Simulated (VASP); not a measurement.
# WS2 in VASP: single point with PBE+D3(BJ)

Aim: the single point of WS2 with PBE+D3(BJ).

Program: VASP 6.6.1. These are calculated values, not measurements. Logs are shortened: lines on timing, memory, paths and dates and some standing lists are left out, and cuts for length are marked.

### Step 1. The cell of the first run

The cell holds a slab with vacuum, 6 atoms: a = 3.160 Å, b = 5.473 Å, c = 16.940 Å, α = 90.00°, β = 90.00°, γ = 90.00°.

### Step 2. Single point, PBE+D3(BJ) (atoms displaced along a vibrational mode)

Contents of INCAR:

```
PREC     = Accurate       # precision mode
ENCUT    = 520            # plane-wave cutoff, eV
EDIFF    = 1E-7           # SCF threshold, eV
ISMEAR   = 0              # smearing method
SIGMA    = 0.05           # smearing width, eV
LREAL    = False          # projectors in reciprocal space
LASPH    = True           # aspherical terms in the spheres
NELM     = 100            # most SCF steps
ALGO     = Normal         # electronic algorithm
ISIF     = 2              # what is computed and relaxed
LWAVE    = False          # write WAVECAR
LCHARG   = True           # write CHGCAR
GGA      = PE             # functional
IVDW     = 12             # dispersion correction
LELF     = True           # ELF
LVHAR    = True         
NBANDS   = 35             # bands
```

Contents of KPOINTS:

```
Automatic mesh
0
Gamma
  8 6 2
```

Contents of POSCAR:

```
WS2
1.0
    3.1598870963      0.0000000000      0.0000000000
    0.0000000000      5.4730849970      0.0000000000
    0.0000000000      0.0000000000     16.9398491420
W S
2 4
Direct
   -0.0246844263      0.3333333333      0.0000000000
    0.5246844263      0.8333333333      0.0000000000
    0.4770860364      0.1666666667      0.9069649216
    0.0229139636      0.6666666667      0.9069649216
    0.4770860364      0.1666666667      0.0930350784
    0.0229139636      0.6666666667      0.0930350784
```

Potentials or basis: VASP PAW PBE potentials, release 64 (W_sv, S).

Launch:

```bash
> cat potpaw_PBE.64/W_sv/POTCAR potpaw_PBE.64/S/POTCAR > POTCAR
> mpirun -np 1 vasp_std > vasp.out
```

OUTCAR:

```text
PREC = Accurate
   ENCUT = 520
   EDIFF = 1E-7
   ISMEAR = 0
   LREAL = False
   LASPH = True
   NELM = 100
   ISIF = 2
   GGA = PE
   IVDW = 12
 IVDW          = 12

 ion  position               nearest neighbor table
   1  0.975  0.333  0.000-   3 2.41   5 2.41   3 2.41   5 2.41   4 2.42   6 2.42   2 3.08   2 3.08
                             2 3.24   2 3.24
   2  0.525  0.833  0.000-   4 2.41   6 2.41   4 2.41   6 2.41   5 2.42   3 2.42   1 3.08   1 3.08
                             1 3.24   1 3.24
   3  0.477  0.167  0.907-   1 2.41   1 2.41   2 2.42
   4  0.023  0.667  0.907-   2 2.41   2 2.41   1 2.42
   5  0.477  0.167  0.093-   1 2.41   1 2.41   2 2.42
   6  0.023  0.667  0.093-   2 2.41   2 2.41   1 2.42

  LATTYP: Found a simple orthorhombic cell.
 ALAT       =     3.1598870963
 B/A-ratio  =     1.7320508076
 C/A-ratio  =     5.3609032936

  Lattice vectors:

 A1 = (   3.1598870963,   0.0000000000,   0.0000000000)
 A2 = (   0.0000000000,   5.4730849970,   0.0000000000)
 A3 = (   0.0000000000,   0.0000000000,  16.9398491420)

Analysis of symmetry for initial positions (statically):
=====================================================================
 Subroutine PRICEL returns:
 Original cell was already a primitive cell.

 Routine SETGRP: Setting up the symmetry group for a
 simple orthorhombic supercell.

 Subroutine GETGRP returns: Found  4 space group operations
 (whereof  2 operations were pure point group operations)
 out of a pool of  8 trial point group operations.

The static configuration has the point symmetry C_1h.
 The point group associated with its full space group is C_2v.

Analysis of symmetry for dynamics (positions and initial velocities):
=====================================================================
 Subroutine PRICEL returns:
 Original cell was already a primitive cell.

 Routine SETGRP: Setting up the symmetry group for a
 simple orthorhombic supercell.

 Subroutine GETGRP returns: Found  4 space group operations
 (whereof  2 operations were pure point group operations)
 out of a pool of  8 trial point group operations.

The dynamic configuration has the point symmetry C_1h.
 The point group associated with its full space group is C_2v.

 Subroutine INISYM returns: Found  4 space group operations
 (whereof  2 operations are pure point group operations),
 and found     1 'primitive' translations

----------------------------------------------------------------------------------------

                                     Primitive cell

  volume of cell :     292.9634

  direct lattice vectors                    reciprocal lattice vectors
     3.159887096  0.000000000  0.000000000     0.316467003  0.000000000  0.000000000
     0.000000000  5.473084997  0.000000000     0.000000000  0.182712310  0.000000000
     0.000000000  0.000000000 16.939849142     0.000000000  0.000000000  0.059032403

  length of vectors
     3.159887096  5.473084997 16.939849142     0.316467003  0.182712310  0.059032403

  position of ions in fractional coordinates (direct lattice)
     0.975315574  0.333333333  0.000000000
     0.524684426  0.833333333  0.000000000
     0.477086036  0.166666667  0.906964922
     0.022913964  0.666666667  0.906964922
     0.477086036  0.166666667  0.093035078
     0.022913964  0.666666667  0.093035078

  ion indices of the primitive-cell ions
   primitive index   ion index
                 1           1
                 2           2
                 3           3
                 4           4
                 5           5
                 6           6

----------------------------------------------------------------------------------------

 KPOINTS: Automatic mesh

Automatic generation of k-mesh.
 Grid dimensions read from file:
 generate k-points for:    8    6    2

 Generating k-lattice:

  Cartesian coordinates                     Fractional coordinates (reciprocal lattice)
     0.039558375  0.000000000  0.000000000     0.125000000  0.000000000  0.000000000
     0.000000000  0.030452052  0.000000000     0.000000000  0.166666667  0.000000000
     0.000000000  0.000000000  0.029516201     0.000000000  0.000000000  0.500000000

  Length of vectors
     0.039558375  0.030452052  0.029516201

  Shift w.r.t. Gamma in fractional coordinates (k-lattice)
     0.000000000  0.000000000  0.000000000

 Subroutine IBZKPT returns following result:
 ===========================================

 Found     40 irreducible k-points:

 Following reciprocal coordinates:
            Coordinates               Weight
  0.000000  0.000000  0.000000      1.000000
  0.125000  0.000000  0.000000      2.000000
  0.250000  0.000000  0.000000      2.000000
  0.375000  0.000000  0.000000      2.000000
  0.500000  0.000000  0.000000      1.000000
  0.000000  0.166667  0.000000      2.000000
[... 16 lines left out ...]
  0.250000  0.000000  0.500000      2.000000
  0.375000  0.000000  0.500000      2.000000
 [... further k-points ...]
   k-points           NKPTS =     40   k-points in BZ     NKDIM =     40   number of bands    NBANDS=     35
   number of dos      NEDOS =    301   number of ions     NIONS =      6
   total plane-waves  NPLWV = 127008
   dimension x,y,z NGX =    24 NGY =   42 NGZ =  126
   dimension x,y,z NGXF=    48 NGYF=   84 NGZF=  252
   ions per type =               2   4
   NGX,Y,Z   is equivalent  to a cutoff of  12.63, 12.76, 12.37 a.u.
   NGXF,Y,Z  is equivalent  to a cutoff of  25.25, 25.52, 24.73 a.u.
 SYSTEM =  unknown system
   PREC   = accura    normal or accurate (medium, high low for compatibility)
   ISTART =      0    job   : 0-new  1-cont  2-samecut
   ICHARG =      2    charge: 1-file 2-atom 10-const
   ISPIN  =      1    spin polarized calculation?
   LNONCOLLINEAR =      F non collinear calculations
   LSORBIT =      F    spin-orbit coupling
   LASPH  =      T    aspherical Exc in radial PAW
   ENCUT  =  520.0 eV  38.22 Ry    6.18 a.u.   5.88 10.18 31.50*2*pi/ulx,y,z
   NELM   =    100;   NELMIN=  2; NELMDL= -5     # of ELM steps
   EDIFF  = 0.1E-06   stopping-criterion for ELM
   LREAL  =      F    real-space projection
   EDIFFG = 0.1E-05   stopping-criterion for IOM
   NSW    =      0    number of steps for IOM
   IBRION =     -1    ionic relax: 0-MD 1-quasi-New 2-CG
   NFREE  =      0    steps in history (QN), initial steepest desc. (CG)
   ISIF   =      2    stress and relaxation
   ISYM   =      2    0-nonsym 1-usesym 2-fastsym
   POTIM  = 0.5000    time-step for ionic-motion
   TEBEG  =    0.0;   TEEND  =   0.0 temperature during run
   PSTRESS=    0.0 pullay stress
   NELECT =      52.0000    total number of electrons
   NUPDOWN=      -1.0000    fix difference up-down
   EMIN   =  10.00;   EMAX   =-10.00  energy-range for DOS
   EFERMI =   0.00;   METHOD = LEGACY
   ISMEAR =     0;   SIGMA  =   0.05  broadening in eV -4-tet -1-fermi 0-gaus
   EFERMI_NEDOS =   21; number of points for ismear=-14 and -15
   IALGO  =     38    algorithm
   IMIX   =      4    mixing-type and parameters
     AMIX     =   0.40;   BMIX     =  1.00
     AMIX_MAG =   1.60;   BMIX_MAG =  1.00
  volume/ion in A,a.u.               =      48.83       329.50
  Fermi-wavevector in a.u.,A,eV,Ry     =   0.920036  1.738616 11.516874  0.846466
  Thomas-Fermi vector in A             =   2.045297
   LORBIT       =      0    0 simple, 1 ext, 2 COOP (PROOUT), +10 PAW based schemes
   GGA     = PE    functional components
   LHFCALC =     F    Hartree Fock is set to
   AEXX    =    0.0000 exact exchange contribution
   IVDW    =    12    specifies the selected vdW correction
   LEPSILON=     F    determine dielectric tensor
   LRPA    =     F    only Hartree local field effects (RPA)
 non-spin polarized calculation
 Gauss-broadening in eV      SIGMA  =   0.05
  energy-cutoff  :      520.00
  volume of cell :      292.96
 maximum number of plane-waves:      7972
 NGX is ok and might be reduce to    24

 number of electron      52.0000009 magnetization

 Free energy of the ion-electron system (eV)
  ---------------------------------------------------
  ext. energy  EPLUGINS =         0.00000000
  ---------------------------------------------------
  free energy    TOTEN  =       -47.24366811 eV

  energy without entropy =      -47.24366811  energy(sigma->0) =      -47.24366811

 E-fermi :  -0.8512     XC(G=0):  -4.5847

 val. band max:       -1.1892571869   @ k =   0.3750   0.0000   0.5000
 cond. band min:       0.7855244429   @ k =   0.3750   0.0000   0.0000
 fundamental gap:      1.9747816298
 Fermi energy:        -0.8511664503

 k-point     1 :       0.0000    0.0000    0.0000
  band No.  band energies     occupation
      1     -75.1183      2.00000
      2     -75.0990      2.00000
      3     -39.5544      2.00000
      4     -39.3698      2.00000
      5     -39.3027      2.00000
      6     -39.2866      2.00000
[... 27 lines left out ...]
     34       3.6169      0.00000
     35       3.8889      0.00000

 k-point     2 :       0.1250    0.0000    0.0000
  band No.  band energies     occupation
      1     -75.1163      2.00000
      2     -75.0983      2.00000
      3     -39.5389      2.00000
      4     -39.3626      2.00000
      5     -39.3185      2.00000
      6     -39.3003      2.00000
[... 27 lines left out ...]
     34       3.4404      0.00000
     35       4.2350      0.00000

 k-point     3 :       0.2500    0.0000    0.0000
  band No.  band energies     occupation
      1     -75.1112      2.00000
      2     -75.0968      2.00000
      3     -39.4991      2.00000
      4     -39.3931      2.00000
      5     -39.3441      2.00000
      6     -39.3340      2.00000
[... 27 lines left out ...]
     34       4.2858      0.00000
     35       4.9475      0.00000
[... 723 lines left out ...]
 k-point    23 :       0.2500    0.0000    0.5000
  band No.  band energies     occupation
      1     -75.1112      2.00000
      2     -75.0968      2.00000
      3     -39.4991      2.00000
      4     -39.3931      2.00000
      5     -39.3441      2.00000
      6     -39.3340      2.00000
[... 27 lines left out ...]
     34       4.2851      0.00000
     35       5.0282      0.00000

 k-point    24 :       0.3750    0.0000    0.5000
  band No.  band energies     occupation
      1     -75.1055      2.00000
      2     -75.0960      2.00000
      3     -39.4840      2.00000
      4     -39.4506      2.00000
      5     -39.4052      2.00000
      6     -39.3225      2.00000
[... 27 lines left out ...]
     34       4.4799      0.00000
     35       5.4369      0.00000

 [... further k-points ...]

------------------------ aborting loop because EDIFF is reached ----------------------------------------

 Edisp (eV)   -1.86396

 E8    (eV) :    -0.8365

  FORCE on cell =-STRESS in cart. coord.  units (eV):
  Direction    XX          YY          ZZ          XY          YZ          ZX
  --------------------------------------------------------------------------------------
  -------------------------------------------------------------------------------------
  Total      -0.13344     0.19700    -0.17286     0.00000     0.00000     0.00000
  in kB      -0.72978     1.07736    -0.94535     0.00000     0.00000     0.00000
  external pressure =       -0.20 kB  Pullay stress =        0.00 kB

 VOLUME and BASIS-vectors are now :
 -----------------------------------------------------------------------------
  energy-cutoff  :      520.00
  volume of cell :      292.96
      direct lattice vectors                 reciprocal lattice vectors
     3.159887096  0.000000000  0.000000000     0.316467003  0.000000000  0.000000000
     0.000000000  5.473084997  0.000000000     0.000000000  0.182712310  0.000000000
     0.000000000  0.000000000 16.939849142     0.000000000  0.000000000  0.059032403

 POSITION                                       TOTAL-FORCE (eV/Angst)
 -----------------------------------------------------------------------------------
      3.08189      1.82436      0.00000         0.885200      0.013655      0.000000
      1.65794      4.56090      0.00000        -0.885200      0.013655      0.000000
      1.50754      0.91218     15.36385         0.144098     -0.006828      0.014631
      0.07241      3.64872     15.36385        -0.144098     -0.006828      0.014631
      1.50754      0.91218      1.57600         0.144098     -0.006828     -0.014631
      0.07241      3.64872      1.57600        -0.144098     -0.006828     -0.014631
 -----------------------------------------------------------------------------------
    total drift:                                0.000000     -0.000026      0.000000

  FREE ENERGIE OF THE ION-ELECTRON SYSTEM (eV)
  ---------------------------------------------------
  free  energy   TOTEN  =       -49.1076278077 eV

  energy  without entropy=      -49.1076278077  energy(sigma->0) =      -49.10762781
```

Run time: 7.1 min. Hardware: 1 thread of Intel Xeon Platinum 8488C (Sapphire Rapids), shared host; peak memory 0.56 GiB.

Results:

```
Free energy                : -49.1076 eV
Largest force              : 0.885 eV/Å
Band gap on the k mesh     : 1.97 eV
Dispersion energy per atom : -0.311 eV
```

Forces in eV/Å, atoms in the order of the input:
```
W    0.885  0.014  0.000
W   -0.885  0.014  0.000
S    0.144 -0.007  0.015
S   -0.144 -0.007  0.015
S    0.144 -0.007 -0.015
S   -0.144 -0.007 -0.015
```

Caveat: the cell differs from its parent crystal (atoms displaced along a vibrational mode); there is no dipole correction, which matters where the two faces differ; spin-orbit coupling is left out, which moves the levels of the heavy elements.
